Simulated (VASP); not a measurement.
The system is Al3Pd.

```
CELL_PARAMETERS angstrom
2.56869 -1.47871 0.00000
2.56869 1.47871 0.00000
-0.22039 0.00000 8.44006
ATOMIC_POSITIONS crystal
Al 0.57736 0.57736 0.00012
Al 0.25532 0.25532 0.73476
Al 0.23903 0.23903 0.26512
Pd 0.91598 0.91598 0.50000
```

| Item | Value |
| --- | --- |
| Program | VASP 6.6.1 |
| Task | relaxation of cell and atoms |
| Functional | PBE |
| Potentials or basis | VASP PAW PBE potentials, release 64 (Al, Pd) |
| Cutoff | 600 eV |
| k mesh | 6 × 6 × 2 |
| Occupations | gaussian, width 0.1 eV |
| Spin | no spin polarisation |

At the start: pressure 0.2 GPa; volume 16.03 Å³/atom.

Task: How do energy, volume and symmetry change on relaxing?

Result: Over 41 steps the energy falls by 44.5 meV/atom and the volume is 15.98 Å³/atom (-0.3 %); space group Cm (No. 8, to 0.1 Å) before, R3m (No. 160, to 0.1 Å).

The path:
```csv
step,energy change (eV),largest force (eV/Å),pressure (GPa),volume (Å³)
1,0.0000,0.1025,0.18,64.12
3,-0.0063,0.0380,0.03,64.37
5,-0.0090,0.0982,-0.22,64.60
7,-0.0100,0.0764,0.28,64.33
9,-0.0107,0.0743,0.27,64.37
11,-0.0134,0.1392,-0.28,65.02
13,-0.0167,0.1150,-0.14,65.00
15,-0.0335,0.2025,0.52,64.86
17,-0.0512,0.5819,1.29,64.60
19,-0.0532,0.6168,1.26,64.62
21,-0.0528,0.7468,1.20,64.69
23,-0.0568,0.6781,1.14,64.68
25,-0.0734,0.6072,0.57,64.90
27,-0.1059,0.3526,-1.54,65.79
29,-0.1128,0.2961,-1.37,65.58
31,-0.1132,0.4950,3.09,62.66
33,-0.1317,0.3143,0.57,64.11
35,-0.1532,0.2971,-0.65,64.26
37,-0.1676,0.2116,0.87,63.39
39,-0.1762,0.1475,-0.39,64.24
41,-0.1781,0.0297,0.23,63.93
```

Final structure:
```
CELL_PARAMETERS angstrom
2.56875 -1.48455 -0.23784
2.56875 1.48455 -0.23784
-0.98326 0.00000 8.47352
ATOMIC_POSITIONS crystal
Al 0.70967 0.70967 0.00090
Al 0.28485 0.28485 0.73390
Al 0.12291 0.12291 0.26616
Pd 0.87025 0.87025 0.49904
```

Caveat: the k points lie up to 0.41 Å⁻¹ apart in the final cell, too coarse for converged energies and pressures of a metal.

Run time: a run of the PBE cell relaxation behind this (4 atoms in its input) took 6.3 min of wall time on one MPI rank of Intel Xeon Platinum 8488C (Sapphire Rapids). Launch command: `mpirun -np 1 vasp_std > vasp.out`. The host was shared, so the time is rough.
